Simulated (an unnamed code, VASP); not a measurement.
# One calculation of PdSO, two programs

```
Pd O S
1.0
     3.28952    0.00000    0.00000
    -1.64476    2.84881    0.00000
     0.00000    0.00000   29.16413
Pd O S
1 1 1
Direct
  0.00000 0.00000 0.31204
  0.33333 0.66667 0.34501
  0.66667 0.33333 0.26874
```

Alike in both runs: task single point; functional r2SCAN; k mesh 12 × 12 × 1; no spin polarisation.

```csv
,VASP,unnamed code
version,VASP 6.6.1,unnamed code
potentials or method,"VASP PAW PBE potentials, release 64 (Pd, O, S)","plane waves, PAW"
plane-wave cutoff (eV),520,500
occupations,"gaussian, width 0.01 eV",fixed
valence electrons in the cell,22,30
```

```tsv
	VASP	unnamed code	unnamed code less VASP
gap on the k mesh at the Fermi level (eV)	0.99	1.00	+0.013
rms of the force components (eV/Å)	0.013	0.000	-0.0126
```

VASP's potentials were made for PBE, not for r2SCAN. Atom by atom the forces differ by 0.013 eV/Å (rms over components). VASP's potentials hold 22 valence electrons a cell and the unnamed code's 30, so a difference there can come from the potentials and not from the codes.

How long it took:

|  | VASP | unnamed code |
| --- | --- | --- |
| wall time | not given | 16 s |
| run on | 1 core | 2 threads |
| processor | AMD EPYC 7R13 (Zen 3) | Arm Neoverse V2 |
| launch command | `mpirun -np 1 vasp_std > vasp.out` | `dft run input.yaml --threads 2 --pin off --max-ram 2764MiB --backend cpu --events-out ev --progress --plain --runs-dir out` |

Each run was timed once on a shared host, so it is rough. A time includes anything else that the run computed. The unnamed code was a development build.
